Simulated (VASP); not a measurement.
Crystal: NaSrBr3.

```xyz
5
Lattice="5.9277 0.1186 0.0000 0.1186 5.9277 0.0000 0.0000 0.0000 5.9277" Properties=species:S:1:pos:R:3 pbc="T T T"
Na    0.0000    0.0000    0.0000
Sr    3.0231    3.0231    2.9638
Br    3.0231    3.0231    0.0000
Br    2.9638    0.0593    2.9638
Br    0.0593    2.9638    2.9638
```

This cell differs from its parent crystal: shear xy strain +4.0%.

Base run:

```yaml
Program: VASP 6.6.1
Functional: r2SCAN
Potentials_or_basis: VASP PAW PBE potentials, release 64 (Na_pv, Sr_sv, Br)
Cutoff: 520 eV
k_mesh: 4 × 4 × 4
Occupations: gaussian, width 0.01 eV
Spin: no spin polarisation
```

Its results: band gap on the k mesh 3.70 eV (least direct gap 3.91 eV); pressure 0.1 GPa.

Problem. The run is repeated on the same cell with these changes: functional from r2SCAN to HSE06. What comes out?

Solution. Band gap on the k mesh 4.07 eV (least direct gap 4.29 eV); pressure 0.2 GPa.

Caveats: the PAW data sets were made with another functional, which shifts forces and pressure a little.

A k mesh can miss the band edges.

Wall-clock times with 5 atoms in the input: r2SCAN single point, 8.6 min on one MPI rank of Intel Xeon 8481C; HSE06 single point, 20 min on 4 MPI ranks of Intel Xeon Platinum 8488C (Sapphire Rapids). The times give a sense of scale, and aren't a controlled comparison. The hosts were shared, so the times are rough.
